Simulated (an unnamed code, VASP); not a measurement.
**Two plane-wave programs on ZnSe**

INCAR

```
PREC = Accurate
ENCUT = 500
EDIFF = 1E-6
ISMEAR = 0
SIGMA = 0.02
LREAL = False
LASPH = True
NELM = 120
ALGO = Normal
ISIF = 2
LWAVE = False
LCHARG = True
LELF = True
LVHAR = True
NBANDS = 16
GGA_COMPAT = False
```

Contents of KPOINTS:

```
Automatic mesh
0
Gamma
  8 8 8
```

The input POSCAR:

```
ZnSe
1.0
    0.0000000000      2.7836603582      2.7836603582
    2.7836603582      0.0000000000      2.7836603582
    2.7836603582      2.7836603582      0.0000000000
Zn Se
1 1
Direct
    0.0000000000      0.0000000000      0.0000000000
    0.2500000000      0.2500000000      0.2500000000
```

Input for the unnamed code:

```yaml
crystal:
  lattice:
    - [0.0, 2.7836603582, 2.7836603582]
    - [2.7836603582, 0.0, 2.7836603582]
    - [2.7836603582, 2.7836603582, 0.0]
  atoms:
    - { symbol: Zn, position: [0.0, 0.0, 0.0] }
    - { symbol: Se, position: [0.25, 0.25, 0.25] }
basis:
  ecutwfc: 420
kpoints:
  mp_grid: { grid: [8, 8, 8] }
  band_path:
    path:
      - [[0.0, 0.0, 0.0], [-0.5, -0.5, 0.0], [-0.375, -0.375, 0.25]]
      - [[-0.375, 0.0, 0.375], [0.0, 0.0, 0.0], [0.0, 0.0, 0.5], [-0.5, -0.25, 0.25], [-0.5, -0.5, 0.0]]
    npoints: 10
hamiltonian:
  xc: lda
  pseudopotentials: { kind: paw, paw: { folder: soft_1 } }
scf:
  occupations: { method: gaussian, width: 0.02 }
  n_extra_bands: 7
output:
  forces: true
  stress: true
  eigenvalues: true
```

Alike in both runs: task single point; functional LDA; k mesh 8 × 8 × 8; occupations gaussian, width 0.02 eV; no spin polarisation.

|  | VASP | unnamed code |
| --- | --- | --- |
| version | VASP 6.6.1 | unnamed code |
| potentials or method | VASP PAW LDA potentials, release 64 (Zn, Se), cutoff 500 eV | scalar-relativistic, plane waves, PAW |
| valence electrons in the cell | 18 | 28 |

|  | VASP | unnamed code | unnamed code less VASP |
| --- | --- | --- | --- |
| gap on the k mesh at the Fermi level (eV) | 1.29 | 1.25 | -0.044 |
| least direct gap on the mesh (eV) | 1.29 | 1.25 | -0.044 |
| pressure (GPa) | 0.4 | 0.0 | -0.37 |

LDA's correlation is that of Perdew and Zunger in VASP and of Perdew and Wang (1992) in the unnamed code. VASP's potentials hold 18 valence electrons a cell and the unnamed code's 28, so a difference there can come from the potentials and not from the codes.

Run times:

- unnamed code: 1.4 s of wall time on 4 threads of an Intel Xeon Platinum 8488C (Sapphire Rapids), started by `dft run input.yaml --threads 4 --pin off --max-ram 10240MiB --backend cpu --events-out ev --progress --plain --runs-dir out`.

Each run was timed once on a host shared with other jobs, which can slow it. A run may also have computed things that aren't shown. The unnamed code was a development build. These times show the scale of the cost.
